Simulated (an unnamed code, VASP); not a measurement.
**AlAu2: VASP beside the unnamed code**

Contents of INCAR:

```
PREC = Accurate ; ENCUT = 520
EDIFF = 1E-6 ; ISMEAR = 0
SIGMA = 0.15 ; LREAL = F
LASPH = T ; NELM = 100
ALGO = Fast ; ISIF = 2
LWAVE = F ; LCHARG = F
NBANDS = 20
```

File KPOINTS:

```
regular mesh
0
Gamma
  16 16 16
```

File POSCAR:

```
AlAu2
1.0
   -1.6027500000      1.6027500000      4.6750000000
    1.6027500000     -1.6027500000      4.6750000000
    1.6027500000      1.6027500000     -4.6750000000
Al Au
1 2
Direct
    0.0000000000      0.0000000000      0.0000000000
    0.6570428093      0.6570428093      0.0000000000
    0.3429571907      0.3429571907      0.0000000000
```

Input for the unnamed code:

```yaml
crystal:
  lattice:
    - [-1.60275, 1.60275, 4.675]
    - [1.60275, -1.60275, 4.675]
    - [1.60275, 1.60275, -4.675]
  atoms:
    - { symbol: Al, position: [0.0, 0.0, 0.0] }
    - { symbol: Au, position: [0.6570428093, 0.6570428093, 0.0] }
    - { symbol: Au, position: [0.3429571907, 0.3429571907, 0.0] }
basis:
  ecutwfc: 420
kpoints:
  mp_grid: { grid: [16, 16, 16] }
hamiltonian:
  xc: lda
scf:
  occupations: { method: gaussian, width: 0.15 }
output:
  forces: true
  stress: true
  eigenvalues: true
```

Alike in both runs: task single point; functional LDA; k mesh 16 × 16 × 16; occupations gaussian, width 0.15 eV; no spin polarisation.

|  | VASP | unnamed code |
| --- | --- | --- |
| version | VASP 6.6.1 | unnamed code |
| potentials or method | VASP PAW LDA potentials, release 64 (Al, Au) | scalar-relativistic, plane waves, PAW |
| plane-wave cutoff (eV) | 520 | 420 |
| valence electrons in the cell | 25 | 41 |

|  | VASP | unnamed code | unnamed code less VASP |
| --- | --- | --- | --- |
| gap on the k mesh at the Fermi level (eV) | none | none | - |
| pressure (GPa) | -2.7 | -3.0 | -0.32 |
| traceless stress, the component that is largest in VASP (GPa) | -3.94 | -4.00 | -0.062 |
| rms of the force components (eV/Å) | 0.258 | 0.264 | +0.0056 |

LDA's correlation is that of Perdew and Zunger in VASP and of Perdew and Wang (1992) in the unnamed code. Atom by atom the forces differ by 0.006 eV/Å (rms over components). A gap of «none» marks a metal or a gap that the smearing closes. VASP's potentials hold 25 valence electrons a cell and the unnamed code's 41, so a difference there can come from the potentials and not from the codes.

Neither program's run includes spin-orbit coupling.

Cost of the runs:

|  | VASP | unnamed code |
| --- | --- | --- |
| wall time | not given | 8.9 s |
| run on | 1 core | 2 threads |
| processor | Intel Xeon 6975P-C (Granite Rapids) | Arm Neoverse V1 |
| launch command | `mpirun -np 1 vasp_std > vasp.out` | `dft run input.yaml --threads 2 --pin off --max-ram 4096MiB --backend cpu --events-out ev --progress --plain --runs-dir out` |

Each run was timed once on a shared host, so it is rough. A time includes anything else that the run computed. The unnamed code was a development build. These times show the scale of the cost.
